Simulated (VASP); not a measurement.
BeCd3S2: relaxation of cell and atoms with PBE

The system is BeCd3S2.

```
CELL_PARAMETERS angstrom
4.15587 0.00000 0.00000
0.00000 4.15587 0.00000
0.00000 0.00000 9.12210
ATOMIC_POSITIONS crystal
Be 0.00000 0.00000 0.50000
Cd 0.50000 0.50000 0.00000
Cd 0.00000 0.00000 0.00000
Cd 0.50000 0.50000 0.50000
S 0.00000 0.50000 0.35457
S 0.50000 0.00000 0.64543
```

The cell was generated, and may not be a known phase.

```json
{"Program": "VASP 6.6.1", "Task": "relaxation of cell and atoms", "Functional": "PBE", "Potentials or basis": "VASP PAW PBE potentials, release 64 (Be, Cd, S)", "Cutoff": "600 eV", "k mesh": "10 × 10 × 4", "Occupations": "gaussian, width 0.1 eV", "Spin": "no spin polarisation", "Dipole correction": "no", "Further INCAR settings": "ALGO = Normal; EDIFF = 1e-07; IBRION = 2; EDIFFG = -0.01; NSW = 100; ISIF = 3"}
```

```
Relaxed volume                        : 26.64 Å³/atom
Relaxed cell                          : a = 4.119 Å, b = 4.119 Å, c = 9.422 Å, α = 90.00°, β = 90.00°, γ = 90.00°
Space group after relaxing (to 0.1 Å) : P-4m2 (No. 115)
Energy gained by relaxing             : 1.8 meV/atom
Ionic steps                           : 9
Pressure after relaxing               : 0.0 GPa
Largest force after relaxing          : 0.008 eV/Å
Band gap on the k mesh                : zero (bands 25 and 26 overlap by 1.39 eV)
```

Forces on the atoms (eV/Å):
```
Be   0.000  0.000  0.000
Cd   0.000  0.000  0.000
Cd   0.000  0.000  0.000
Cd   0.000  0.000  0.000
S    0.000  0.000 -0.008
S    0.000  0.000  0.008
```

The path:
```
step  energy change (eV)  largest force (eV/Å)  pressure (GPa)  volume (Å³)
   1              0.0000                0.0665           -0.07       157.55
   2             -0.0039                0.0541            0.00       157.29
   3             -0.0085                0.0088            0.24       156.48
   4             -0.0085                0.0128            0.22       156.55
   5             -0.0090                0.0727           -0.09       157.69
   6             -0.0091                0.0454            0.01       157.32
   7             -0.0094                0.0402            0.01       157.57
   8             -0.0101                0.0244            0.00       158.33
   9             -0.0106                0.0077            0.00       159.84
```

Final structure:
```xyz
6
Lattice="4.1189 0.0000 0.0000 0.0000 4.1189 0.0000 0.0000 0.0000 9.4215" Properties=species:S:1:pos:R:3 pbc="T T T"
Be    0.0000    4.1189    4.7108
Cd    2.0594    2.0594    0.0000
Cd    0.0000    4.1189    0.0000
Cd    2.0594    2.0594    4.7108
S     0.0000    2.0594    3.3548
S     2.0594    0.0000    6.0667
```

Levels at points of the mesh, in eV from the Fermi level:
```csv
k point,band 23,band 24,band 25,band 26,band 27,band 28
"(0.00, 0.00, 0.00)",-2.97,-2.97,0.16,0.27,0.74,0.81
"(0.50, 0.00, 0.00)",-3.53,-3.16,-2.90,0.29,0.92,2.34
"(0.50, 0.50, 0.00)",-4.56,-1.17,-1.17,-1.02,-1.02,1.78
"(0.00, 0.00, 0.50)",-2.98,-2.86,-0.92,0.43,0.46,2.00
"(0.50, 0.00, 0.50)",-3.55,-3.53,-3.36,0.55,1.49,2.35
"(0.50, 0.50, 0.50)",-4.57,-1.07,-1.05,-0.92,-0.92,1.50
```

Wall time 67 min on 1 thread of AMD EPYC 7R13, on a shared host, peak memory 0.56 GiB.
